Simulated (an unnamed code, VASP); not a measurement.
One calculation of SiO2, two programs

```
CELL_PARAMETERS angstrom
4.98200 0.00000 0.00000
0.00000 4.98200 0.00000
0.00000 0.00000 6.96300
ATOMIC_POSITIONS crystal
Si 0.29897 0.29897 0.00000
Si 0.20103 0.79897 0.25000
Si 0.70103 0.70103 0.50000
Si 0.79897 0.20103 0.75000
O 0.23989 0.10347 0.17813
O 0.39653 0.73989 0.42813
O 0.76011 0.89653 0.67813
O 0.60347 0.26011 0.92813
O 0.73989 0.39653 0.57187
O 0.89653 0.76011 0.32187
O 0.26011 0.60347 0.07187
O 0.10347 0.23989 0.82187
```

Alike in both runs: task electric field gradients; functional PBE; k mesh 6 × 6 × 4; occupations fermi-dirac, width 0.01 eV; no spin polarisation.

```csv
,VASP,unnamed code
version,VASP 6.6.1,unnamed code
potentials or method,"VASP PAW PBE potentials, release 64 (Si, O)","plane-wave PAW, scalar-relativistic"
plane-wave cutoff (eV),520,420
valence electrons in the cell,64,64
```

VASP gave:

* gap on the k mesh at the Fermi level (eV): 5.76
* pressure (GPa): 6.4
* traceless stress, the component that is largest in VASP (GPa): 0.41
* rms of the force components (eV/Å): 0.199
* size of Vzz on the site where it differs most (V/Å²): 87.5

**Question.** Estimate the unnamed code's values.

**Answer.** gap on the k mesh at the Fermi level (eV): 5.76; pressure (GPa): 6.3; traceless stress, the component that is largest in VASP (GPa): 0.43; rms of the force components (eV/Å): 0.199; size of Vzz on the site where it differs most (V/Å²): 91.9.

Atom by atom the forces differ by 0.009 eV/Å (rms over components).

Time and hardware:

|  | VASP | unnamed code |
| --- | --- | --- |
| wall time | not given | 27 s |
| run on | 1 core | 1 thread |
| processor | virtual AMD Turin | Arm Neoverse V2 |
| launch command | `mpirun -np 1 vasp_std > vasp.out` | `dft run input.yaml --threads 1 --pin off --max-ram 3072MiB --backend cpu --events-out ev --progress --plain --runs-dir out` |

Each run was timed once on a shared host, so it is rough. A time includes anything else that the run computed. The unnamed code was a development build.
